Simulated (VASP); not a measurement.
Write the native input for VASP 6.6.1 that does the following.

- Task: single point
- Functional: LDA
- Potentials or basis: VASP PAW LDA potentials, release 64 (Pb_d, Se)
- Cutoff: 500 eV
- k mesh: 2 × 2 × 2
- Occupations: gaussian, width 0.01 eV
- Spin: no spin polarisation
- Dipole correction: no
- Further INCAR settings: ALGO = Normal; EDIFF = 1e-06; NBANDS = 17

The structure of PbSe lies in POSCAR:

```
PbSe
1.0
    0.0000000000      3.4232041400      3.4232041400
    3.4232041400      0.0000000000      3.4232041400
    3.4232041400      3.4232041400      0.0000000000
Pb Se
1 1
Direct
    0.0000000000      0.0000000000      0.0000000000
    0.2500000000      0.2500000000      0.2500000000
```

The input as run:

INCAR

```
SYSTEM = PbSe
PREC = Accurate
ENCUT = 500
EDIFF = 1E-6
ISMEAR = 0
SIGMA = 0.01
LREAL = .False.
LASPH = .True.
NELM = 120
ALGO = Normal
ISIF = 2
LWAVE = .False.
LCHARG = .False.
GGA = CA
NBANDS = 17
GGA_COMPAT = .False.
```

KPOINTS

```
Automatic mesh
0
Gamma
  2 2 2
  0 0 0
```

Potentials or basis: VASP PAW LDA potentials, release 64 (Pb_d, Se).

Run with:

```console
$ cat potpaw_LDA.64/Pb_d/POTCAR potpaw_LDA.64/Se/POTCAR > POTCAR
$ mpirun -np 1 vasp_std > vasp.out
```

It gave:

The pressure is -2.9 GPa and the band gap on the k mesh is 1.01 eV, direct.

Caveat: the k points lie up to 0.79 Å⁻¹ apart; spin-orbit coupling is left out, which moves the levels of the heavy elements.

Wall time 9.2 s on 1 thread of Intel Xeon 8259CL, on a shared host, peak memory 0.17 GiB.
